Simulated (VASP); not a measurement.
Input of a VASP 6.6.1 run:

The input INCAR:

```
  ALGO = Normal
  EDIFF = 1E-8
  ENCUT = 400
  GGA_COMPAT = F
  ISIF = 2
  ISMEAR = -1
  LASPH = T
  LCHARG = F
  LEFG = T
  LREAL = F
  LWAVE = F
  NBANDS = 12
  NELM = 120
  PREC = Accurate
  SIGMA = 0.05
```

KPOINTS

```
k-points
0
Gamma
  9 9 9
```

POSCAR

```
Sb
1.0
    2.1542000000      1.2437279499      3.7580000000
   -2.1542000000      1.2437279499      3.7580000000
    0.0000000000     -2.4874558998      3.7580000000
Sb
2
Direct
    0.2334900000      0.2334900000      0.2334900000
    0.7665100000      0.7665100000      0.7665100000
```

Potentials or basis: VASP PAW LDA potentials, release 64 (Sb).

Launch:

```console
$ cat potpaw_LDA.64/Sb/POTCAR > POTCAR
$ mpirun -np 1 vasp_std > vasp.out
```

Task: Predict the pressure.

Result: -0.9 GPa.

Task: What does it give for the largest force?

Result: 0.098 eV/Å.

Stress tensor (GPa, compression positive):
```
-0.73  0.00  0.00
 0.00 -0.73  0.00
 0.00  0.00 -1.21
```

Caveat: without QUAD_EFG the Cq values of the log hold for a quadrupole moment of 1 mb, not for the nuclei.

Cost: the VASP run behind this (2 atoms in its input) took 53 s on one MPI rank of Intel Xeon 8481C. The host was shared with other jobs.
